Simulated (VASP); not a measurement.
Write the native input for VASP 6.6.1 that does the following.

| Quantity | Value |
| --- | --- |
| Task | single point |
| Functional | PBEsol |
| Potentials or basis | VASP PAW PBE potentials, release 64 (Zn, Se) |
| Cutoff | 520 eV |
| k mesh | 2 × 2 × 2 |
| Occupations | fermi-dirac, width 0.02 eV |
| Spin | no spin polarisation |
| Dipole correction | no |
| Further INCAR settings | LREAL = Auto; ALGO = Normal; EDIFF = 1e-06; NBANDS = 86 |

The structure of ZnSe lies in POSCAR:

```
ZnSe
1.0
    0.0000000000      5.3175155810      5.3175155810
    5.3175155810      0.0000000000      5.3175155810
    5.3175155810      5.3175155810      0.0000000000
Zn Se
8 8
Direct
    0.0049093415     -0.0002554764     -0.0049719647
    0.0051217527      0.0020191760      0.5002458309
   -0.0003023969      0.5128423149     -0.0135561427
    0.0039288084      0.4961908357      0.5078697860
    0.4976709442      0.0108988867     -0.0032864972
    0.4864422042     -0.0017683070      0.5110614080
    0.5084373442      0.4907495729      0.0058485019
    0.4982992451      0.4946608919      0.5028167683
    0.2509802707      0.2478665986      0.2389015097
    0.2457709771      0.2488265394      0.7461710153
    0.2480090523      0.7476687072      0.2511526256
    0.2571097309      0.7439178954      0.7474121964
    0.7426179463      0.2530366822      0.2614690035
    0.7510354110      0.2519865677      0.7493825715
    0.7441366066      0.7616214637      0.2404602263
    0.7565766266      0.7453486388      0.7565649670
```

These files were run (other wordings do the same):

INCAR

```
SYSTEM = ZnSe
ALGO = Normal
EDIFF = 1E-6
ENCUT = 520
GGA = PS
ISIF = 2
ISMEAR = -1
LASPH = .True.
LCHARG = .False.
LREAL = Auto
LWAVE = .False.
NBANDS = 86
NELM = 60
PREC = Accurate
SIGMA = 0.02
```

KPOINTS

```
k-points
0
Gamma
  2 2 2
  0 0 0
```

Potentials or basis: VASP PAW PBE potentials, release 64 (Zn, Se).

The run is started by

```bash
$ cat potpaw_PBE.64/Zn/POTCAR potpaw_PBE.64/Se/POTCAR > POTCAR
$ mpirun -np 1 vasp_std > vasp.out
```

It gave:

```
Pressure      : -0.6 GPa
Largest force : 0.429 eV/Å
```

Caveat: the k points lie up to 0.51 Å⁻¹ apart; the atoms stand as in a frame of molecular dynamics; the PAW data sets were made with another functional, which shifts forces and pressure a little.

Run time: 15 min on 1 thread of Intel Xeon 8259CL, with other jobs on the host, peak memory 0.5 GiB.
